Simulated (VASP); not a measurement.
A run of VASP 6.6.1 is set up as follows.

INCAR

```
PREC = Accurate
ENCUT = 600
EDIFF = 1E-6
ISMEAR = 0
SIGMA = 0.15
LREAL = F
LASPH = T
NELM = 120
ALGO = Normal
ISIF = 2
LWAVE = F
LCHARG = F
GGA = PE
NBANDS = 31
GGA_COMPAT = F
```

The input KPOINTS:

```
Automatic mesh
0
Gamma
  4 4 3
```

Contents of POSCAR:

```
Ga2SnO
1.0
    4.7102132848      0.0000000000      0.0000000000
   -2.3551066424      4.0791643619      0.0000000000
    0.0000000000      0.0000000000      4.5240255450
Ga Sn O
2 1 1
Direct
    0.3333333333      0.6666666667      0.5000000000
    0.6666666667      0.3333333333      0.5000000000
    0.0000000000      0.0000000000      0.0000000000
    0.0000000000      0.0000000000      0.5000000000
```

Potentials or basis: VASP PAW PBE potentials, release 64 (Ga_d, Sn_d, O).

Run with:

```sh
$ cat potpaw_PBE.64/Ga_d/POTCAR potpaw_PBE.64/Sn_d/POTCAR potpaw_PBE.64/O/POTCAR > POTCAR
$ mpirun -np 1 vasp_std > vasp.out
```

(1) Estimate the band gap on the k mesh.

(2) Predict the pressure.

Answers

(1) zero (bands 23 and 24 overlap by 1.39 eV).

(2) 0.3 GPa.

Caveat: the k points lie up to 0.46 Å⁻¹ apart, too coarse for converged energies and pressures of a metal; spin-orbit coupling is left out, which moves the levels of the heavy elements.

Cost: the PBE single point behind this (4 atoms in its input) took 24 s (wall time) on one MPI rank of Intel Xeon 8481C. The host was shared with other jobs, which can slow a run.
